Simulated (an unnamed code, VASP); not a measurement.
**HBr: VASP beside the unnamed code**

Contents of POSCAR:

```
HBr
1.0
    3.3537760000      0.0000000000      0.0000000000
    1.6768880000      4.0388150000      0.0000000000
    1.6768880000      0.0000000000      4.2544000000
H Br
1 1
Direct
    0.9834730000      0.0012570000      0.0034710000
    0.4929580000      0.9972760000      0.0112540000
```

Contents of INCAR.step1:

```
SYSTEM = HBr
PREC = Accurate
ENCUT = 400
EDIFF = 1E-5
ISMEAR = 0
SIGMA = 0.01
LREAL = .FALSE.
LASPH = .TRUE.
NELM = 120
ALGO = Normal
ISIF = 2
LWAVE = .TRUE.
LCHARG = .FALSE.
GGA = PE
NBANDS = 11
GGA_COMPAT = .FALSE.
```

File INCAR.step2:

```
SYSTEM = HBr
PREC = Accurate
ENCUT = 400
EDIFF = 1E-6
ISMEAR = 0
SIGMA = 0.01
LREAL = .FALSE.
LASPH = .TRUE.
NELM = 120
ALGO = Normal
ISIF = 2
LWAVE = .FALSE.
LCHARG = .FALSE.
GGA = PE
LHFCALC = .TRUE.
AEXX = 0.25
PRECFOCK = Normal
ISTART = 1
NBANDS = 11
GGA_COMPAT = .FALSE.
```

File KPOINTS:

```
Automatic mesh
0
G
  4 3 3
  0 0 0
```

Input for the unnamed code:

```yaml
crystal:
  lattice:
    - [3.353776, 0.0, 0.0]
    - [1.676888, 4.038815, 0.0]
    - [1.676888, 0.0, 4.2544]
  atoms:
    - { symbol: H, position: [0.983473, 0.001257, 0.003471] }
    - { symbol: Br, position: [0.492958, 0.997276, 0.011254] }
kpoints:
  mp_grid:
    grid: [4, 3, 3]
hamiltonian:
  xc: pbe0
scf:
  max_iter: 150
  self_checks: low
  convergence:
    dr2_threshold: 1.0e-06
  occupations:
    method: fixed
output:
  eigenvalues: true
```

Alike in both runs: task single point; functional PBE0; k mesh 4 × 3 × 3; no spin polarisation.

|  | VASP | unnamed code |
| --- | --- | --- |
| version | VASP 6.6.1 | unnamed code |
| potentials or method | VASP PAW PBE potentials, release 64 (H, Br), cutoff 400 eV | plane waves, PAW |
| occupations | gaussian, width 0.01 eV | fixed |
| valence electrons in the cell | 8 | 8 |

VASP gave:

```
gap on the k mesh at the Fermi level (eV) : 3.57
```

**Question.** Estimate the unnamed code's values.

**Answer.** gap on the k mesh at the Fermi level (eV): 3.51.

The k mesh is coarse, so the values compare programs but aren't converged.
